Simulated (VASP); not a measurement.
Runs of VASP 6.6.1 on KCaF3. The structure is that of space group Pm-3m (No. 221), or close to it. The cells are those of the table. 

| cell | gap on the mesh (eV) | pressure (GPa) |
| --- | --- | --- |
| a = 4.519 Å, 5 atoms | (c) | -6.0 |
| a = 4.444 Å, 5 atoms | 5.90 | (b) |
| a = 4.482 Å, 5 atoms | 5.79 | -5.2 |
| a = 4.406 Å, 5 atoms | 6.02 | -2.9 |
| a = 4.591 Å, 5 atoms | 5.50 | (a) |
| a = 4.367 Å, 5 atoms | (d) | -1.5 |

Alike in all rows: task single point; level LDA; potentials or basis VASP PAW LDA potentials, release 64 (K_sv, Ca_sv, F); no spin polarisation; k mesh 4 × 4 × 4; cutoff (eV) 600; smearing gaussian 0.01 eV.

Task: Fill in the values left out.

Result: (a) -7.4; (b) -4.1; (c) 5.69; (d) 6.14.

Caveats: the cell stands under tension (at least some runs).

A k mesh can miss the band edges.

Run times: 6 timed runs behind this (LDA single point; inputs of 5 atoms) took 8.8 to 40 s of wall time each (median 23 s), on one MPI rank of Intel Xeon (Emerald Rapids) or Intel Xeon 8481C. The hosts were shared with other jobs, which can slow a run.
